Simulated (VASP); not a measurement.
# Mg2S (P-3m1) in VASP: settings compared, part 2 of 2

VASP 6.6.1.

## (3) Single point, r2SCAN

The input, POSCAR:

```
Mg2S
1.0
    3.6213302845      0.0000000000      0.0000000000
   -1.8106651422      3.1361640218      0.0000000000
    0.0000000000      0.0000000000     11.1048815528
Mg S
4 2
Direct
    0.0000000000      0.0000000000      0.0000000000
    0.6666666667      0.3333333333      0.2756914339
    0.3333333333      0.6666666667      0.7243085661
    0.0000000000      0.0000000000      0.5000000000
    0.6666666667      0.3333333333      0.8621828588
    0.3333333333      0.6666666667      0.1378171412
```

The input, INCAR.step1:

```
SYSTEM = Mg2S
PREC = Accurate ; ENCUT = 520
ISMEAR = 0 ; SIGMA = 0.1
LREAL = .False. ; LASPH = .True.
NELM = 100 ; NBANDS = 19
GGA = PE ; ALGO = Normal
EDIFF = 1E-4 ; LWAVE = .True.
LCHARG = .False.
```

The input, INCAR.step2:

```
SYSTEM = Mg2S
PREC = Accurate ; ENCUT = 520
EDIFF = 1E-6 ; ISMEAR = 0
SIGMA = 0.1 ; LREAL = .False.
LASPH = .True. ; NELM = 100
ALGO = Normal ; ISIF = 2
LWAVE = .False. ; LCHARG = .False.
METAGGA = R2SCAN ; LMIXTAU = .True.
NBANDS = 19 ; ISTART = 1
```

The input, KPOINTS:

```
regular mesh
0
Gamma
  12 12 4
  0 0 0
```

Potentials or basis: VASP PAW PBE potentials, release 64 (Mg, S).

Started as:

```console
cat potpaw_PBE.64/Mg/POTCAR potpaw_PBE.64/S/POTCAR > POTCAR
cp INCAR.step1 INCAR
mpirun -np 1 vasp_std > vasp.out
cp INCAR.step2 INCAR
mpirun -np 1 vasp_std > vasp.out
```

OUTCAR:

```text
SYSTEM = Mg2S
   PREC = Accurate
   ENCUT = 520
   EDIFF = 1E-6
   ISMEAR = 0
   LREAL = .False.
   LASPH = .True.
   NELM = 100
   ISIF = 2
   METAGGA = R2SCAN
   ISTART = 1

 ion  position               nearest neighbor table
   1  0.000  0.000  0.000-   5 2.59   6 2.59   6 2.59   5 2.59   5 2.59   6 2.59
   2  0.667  0.333  0.276-   6 2.59   6 2.59   6 2.59   4 3.25   4 3.25   4 3.25
   3  0.333  0.667  0.724-   5 2.59   5 2.59   5 2.59   4 3.25   4 3.25   4 3.25
   4  0.000  0.000  0.500-   2 3.25   3 3.25   3 3.25   2 3.25   2 3.25   3 3.25
   5  0.667  0.333  0.862-   1 2.59   1 2.59   1 2.59   3 2.59   3 2.59   3 2.59
   6  0.333  0.667  0.138-   1 2.59   1 2.59   1 2.59   2 2.59   2 2.59   2 2.59

  LATTYP: Found a hexagonal cell.
 ALAT       =     3.6213302845
 C/A-ratio  =     3.0665199472

  Lattice vectors:

 A1 = (   3.6213302845,   0.0000000000,   0.0000000000)
 A2 = (  -1.8106651422,   3.1361640218,   0.0000000000)
 A3 = (   0.0000000000,   0.0000000000,  11.1048815528)

Analysis of symmetry for initial positions (statically):
=====================================================================
 Subroutine PRICEL returns:
 Original cell was already a primitive cell.

 Routine SETGRP: Setting up the symmetry group for a
 hexagonal supercell.

 Subroutine GETGRP returns: Found 12 space group operations
 (whereof 12 operations were pure point group operations)
 out of a pool of 24 trial point group operations.

The static configuration has the point symmetry D_3d.

Analysis of symmetry for dynamics (positions and initial velocities):
=====================================================================
 Subroutine PRICEL returns:
 Original cell was already a primitive cell.

 Routine SETGRP: Setting up the symmetry group for a
 hexagonal supercell.

 Subroutine GETGRP returns: Found 12 space group operations
 (whereof 12 operations were pure point group operations)
 out of a pool of 24 trial point group operations.

The dynamic configuration has the point symmetry D_3d.

 Subroutine INISYM returns: Found 12 space group operations
[... 130 lines left out ...]
   METAGGA = R2SCAN    functional components
   LHFCALC =     F    Hartree Fock is set to
   AEXX    =    0.0000 exact exchange contribution
   IVDW    =     0    specifies the selected vdW correction
   LEPSILON=     F    determine dielectric tensor
   LRPA    =     F    only Hartree local field effects (RPA)
 non-spin polarized calculation
 Gauss-broadening in eV      SIGMA  =   0.10
  energy-cutoff  :      520.00
  volume of cell :      126.12
 maximum number of plane-waves:      3418
 NGX is ok and might be reduce to    28

 number of electron      20.0000002 magnetization

 Free energy of the ion-electron system (eV)
  ---------------------------------------------------
  ext. energy  EPLUGINS =         0.00000000
  ---------------------------------------------------
  free energy    TOTEN  =       -38.40011193 eV

  energy without entropy =      -38.39586061  energy(sigma->0) =      -38.39798627

 E-fermi :   3.8904     XC(G=0):  -9.3266

 val. band max:        3.8331193344   @ k =   0.2500   0.2500   0.2500
 cond. band min:       3.9219147840   @ k =   0.0000   0.4167   0.2500
 fundamental gap:      0.0887954496
 Fermi energy:         3.8904438257

 k-point     1 :       0.0000    0.0000    0.0000
  band No.  band energies     occupation
      1     -11.3314      2.00000
      2     -10.7035      2.00000
      3      -3.0584      2.00000
      4      -1.2021      2.00000
      5      -0.9390      2.00000
      6       1.3292      2.00000
[... 505 lines left out ...]
      6       0.3338      2.00000
[... 11 lines left out ...]
     18      10.5040      0.00000
     19      10.6306      0.00000

 [... further k-points ...]

------------------------ aborting loop because EDIFF is reached ----------------------------------------

  FORCE on cell =-STRESS in cart. coord.  units (eV):
  Direction    XX          YY          ZZ          XY          YZ          ZX
  --------------------------------------------------------------------------------------
  -------------------------------------------------------------------------------------
  Total       -1.0163162     -1.0163162     -0.7693243     -0.0000000      0.0000000     -0.0000000
  in kB      -12.9109624    -12.9109624     -9.7732540     -0.0000000      0.0000000     -0.0000000
  external PRESSURE =     -11.8650596 kB  Pullay stress =       0.0000000 kB

 VOLUME and BASIS-vectors are now :
 -----------------------------------------------------------------------------
  energy-cutoff  :      520.00
  volume of cell :      126.12
      direct lattice vectors                 reciprocal lattice vectors
     3.621330284  0.000000000  0.000000000     0.276141617  0.159430437  0.000000000
    -1.810665142  3.136164022  0.000000000     0.000000000  0.318860874  0.000000000
     0.000000000  0.000000000 11.104881553     0.000000000  0.000000000  0.090050488

 POSITION                                       TOTAL-FORCE (eV/Angst)
 -----------------------------------------------------------------------------------
      0.00000      0.00000      0.00000        -0.000000      0.000000      0.000000
      1.81067      1.04539      3.06152        -0.000000      0.000000     -0.130838
     -0.00000      2.09078      8.04336         0.000000     -0.000000      0.130838
      0.00000      0.00000      5.55244        -0.000000      0.000000      0.000000
      1.81067      1.04539      9.57444         0.000000      0.000000      0.008824
     -0.00000      2.09078      1.53044        -0.000000      0.000000     -0.008824
 -----------------------------------------------------------------------------------
    total drift:                                0.000000     -0.000000      0.000000

  FREE ENERGIE OF THE ION-ELECTRON SYSTEM (eV)
  ---------------------------------------------------
  free  energy   TOTEN  =       -38.4001119313 eV

  energy  without entropy=      -38.3958606144  energy(sigma->0) =      -38.39798627
```

OSZICAR.step1:

```text
N       E                     dE             d eps       ncg     rms          rms(c)
DAV:   1     0.699324874517E+02    0.69932E+02   -0.73315E+03  2622   0.831E+02
DAV:   2    -0.121881603458E+02   -0.82121E+02   -0.76053E+02  3438   0.132E+02
DAV:   3    -0.200769223408E+02   -0.78888E+01   -0.78477E+01  3377   0.431E+01
DAV:   4    -0.201778467365E+02   -0.10092E+00   -0.10086E+00  3448   0.584E+00
DAV:   5    -0.201793093498E+02   -0.14626E-02   -0.14625E-02  3479   0.722E-01    0.716E+00
DAV:   6    -0.193673792800E+02    0.81193E+00   -0.14606E+00  3380   0.506E+00    0.524E+00
DAV:   7    -0.192948428845E+02    0.72536E-01   -0.64683E-01  3445   0.340E+00    0.270E+00
DAV:   8    -0.192897458177E+02    0.50971E-02   -0.72243E-02  3252   0.123E+00    0.775E-01
DAV:   9    -0.192888004716E+02    0.94535E-03   -0.41865E-03  3182   0.327E-01    0.260E-01
DAV:  10    -0.192887656096E+02    0.34862E-04   -0.91693E-04  3338   0.128E-01
   1 F= -.19288766E+02 E0= -.19286690E+02  d E =-.415191E-02
```

Run time: 5.6 min. Hardware: 1 thread of Intel Xeon 6975P-C (Granite Rapids), shared host; peak memory 0.35 GiB.

What came out:

| Quantity | Value |
| --- | --- |
| Free energy | -38.4001 eV |
| Pressure | -1.2 GPa |
| Largest force | 0.131 eV/Å |
| Band gap on the k mesh | zero (bands 10 and 11 overlap by 0.24 eV) |

Forces on the atoms (eV/Å):
```
Mg   0.000  0.000  0.000
Mg   0.000  0.000 -0.131
Mg   0.000  0.000  0.131
Mg   0.000  0.000  0.000
S    0.000  0.000  0.009
S    0.000  0.000 -0.009
```

Stress tensor (GPa, compression positive):
```
-1.29  0.00  0.00
 0.00 -1.29  0.00
 0.00  0.00 -0.98
```

Caveat: semilocal functionals underestimate gaps, and a narrow one can read as zero; the PAW data sets were made with another functional, which shifts forces and pressure a little.

## (4) Relaxation of cell and atoms, PBE

The input, INCAR:

```
SYSTEM = Mg2S
PREC = Accurate
ENCUT = 600
EDIFF = 1E-6
ISMEAR = 0
SIGMA = 0.1
LREAL = .FALSE.
LASPH = .TRUE.
NELM = 100
ALGO = Normal
ISIF = 3
LWAVE = .FALSE.
LCHARG = .FALSE.
GGA = PE
IBRION = 2
NSW = 100
EDIFFG = -0.01
```

The input, KPOINTS:

```
regular mesh
0
G
  12 12 4
  0 0 0
```

The input, POSCAR:

```
Mg2S
1.0
    3.6218995890      0.0000000000      0.0000000000
   -1.8109497945      3.1366570541      0.0000000000
    0.0000000000      0.0000000000     11.1111349940
Mg S
4 2
Direct
    0.0000000000      0.0000000000      0.0000000000
    0.6666666667      0.3333333333      0.2748247120
    0.3333333333      0.6666666667      0.7251752880
    0.0000000000      0.0000000000      0.5000000000
    0.6666666667      0.3333333333      0.8627837005
    0.3333333333      0.6666666667      0.1372162995
```

Started as:

```console
cat potpaw_PBE.64/Mg/POTCAR potpaw_PBE.64/S/POTCAR > POTCAR
mpirun -np 1 vasp_std > vasp.out
```

Wall time 4.1 min (1 thread of Intel Xeon 6975P-C (Granite Rapids), shared host); peak memory 0.37 GiB.

It converged, with:

- Free energy: -19.2898 eV
- Relaxed volume: 20.94 Å³/atom
- Relaxed cell: a = 3.615 Å, b = 3.615 Å, c = 11.101 Å, α = 90.00°, β = 90.00°, γ = 120.00°
- Space group after relaxing (to 0.1 Å): P-3m1 (No. 164)
- Energy gained by relaxing: 0.1 meV/atom
- Ionic steps: 6
- Pressure after relaxing: 0.0 GPa
- Largest force after relaxing: 0.008 eV/Å
- Band gap on the k mesh: zero (bands 10 and 11 overlap by 0.24 eV)

Forces in eV/Å, atoms in the order of the input:
```
Mg   0.000  0.000  0.000
Mg   0.000  0.000 -0.002
Mg   0.000  0.000  0.002
Mg   0.000  0.000  0.000
S    0.000  0.000 -0.008
S    0.000  0.000  0.008
```

Stress tensor (GPa, compression positive):
```
 0.04  0.00  0.00
 0.00  0.04  0.00
 0.00  0.00 -0.04
```

Step by step:
```tsv
step	energy change (eV)	largest force (eV/Å)	pressure (GPa)	volume (Å³)
1	0.0000	0.0308	-0.14	126.23
2	-0.0003	0.0315	-0.02	125.89
3	-0.0004	0.0323	0.04	125.72
4	-0.0004	0.0325	0.07	125.67
5	-0.0005	0.0198	0.05	125.67
6	-0.0007	0.0080	0.01	125.66
```

Final structure:
```cif
data_structure
_symmetry_space_group_name_H-M 'P 1'
_symmetry_Int_Tables_number 1
_cell_length_a 3.6154
_cell_length_b 3.6154
_cell_length_c 11.1006
_cell_angle_alpha 90.000
_cell_angle_beta 90.000
_cell_angle_gamma 120.000
_cell_volume 125.66
loop_
_atom_site_label
_atom_site_type_symbol
_atom_site_fract_x
_atom_site_fract_y
_atom_site_fract_z
_atom_site_occupancy
Mg1 Mg 0.00000 0.00000 0.00000 1
Mg2 Mg 0.66667 0.33333 0.27567 1
Mg3 Mg 0.33333 0.66667 0.72433 1
Mg4 Mg 0.00000 0.00000 0.50000 1
S1 S 0.66667 0.33333 0.86229 1
S2 S 0.33333 0.66667 0.13771 1
```

Levels at points of the mesh, in eV from the Fermi level:
```csv
k point,band 7,band 8,band 9,band 10,band 11,band 12,band 13,band 14
"(0.00, 0.00, 0.00)",-2.24,-1.96,-1.96,-1.19,1.19,3.08,4.01,5.66
"(0.50, 0.00, 0.00)",-3.27,-2.78,-1.40,-1.14,0.15,0.76,2.44,2.93
"(0.00, 0.00, 0.50)",-2.24,-2.21,-1.96,-1.96,2.41,2.89,3.36,5.66
"(0.50, 0.00, 0.50)",-3.27,-2.78,-1.49,-1.33,0.45,1.25,2.01,2.81
```

Caveat: semilocal functionals underestimate gaps, and a narrow one can read as zero.

## (5) Overview

| task | level | cell | cutoff (eV) | gap on the mesh (eV) | pressure (GPa) | largest force (eV/Å) |
| --- | --- | --- | --- | --- | --- | --- |
| single point | PBE | a = 3.621, b = 3.621, c = 11.105 Å, angles 90.0, 90.0, 120.0°, 6 atoms, atomic positions A | 520 | none | -0.2 | 0.01 |
| single point | r2SCAN | a = 3.621, b = 3.621, c = 11.105 Å, angles 90.0, 90.0, 120.0°, 6 atoms, atomic positions A | 520 | none | -1.2 | 0.13 |
| relaxation of cell and atoms | PBE | relaxed from a = 3.622, b = 3.622, c = 11.111 Å, angles 90.0, 90.0, 120.0°, 6 atoms, atomic positions B | 600 | none | 0.0 | 0.01 |

Alike in all rows: potentials or basis VASP PAW PBE potentials, release 64 (Mg, S); no spin polarisation; k mesh 12 × 12 × 4; smearing gaussian 0.1 eV.

Caveats: semilocal functionals underestimate gaps, and a narrow one can read as zero; the PAW data sets were made with another functional, which shifts forces and pressure a little (at least some runs).

Absolute energies hang on the potentials; compare differences alone.

The gap in the log of VASP goes by the Fermi energy; the results here count the filled bands.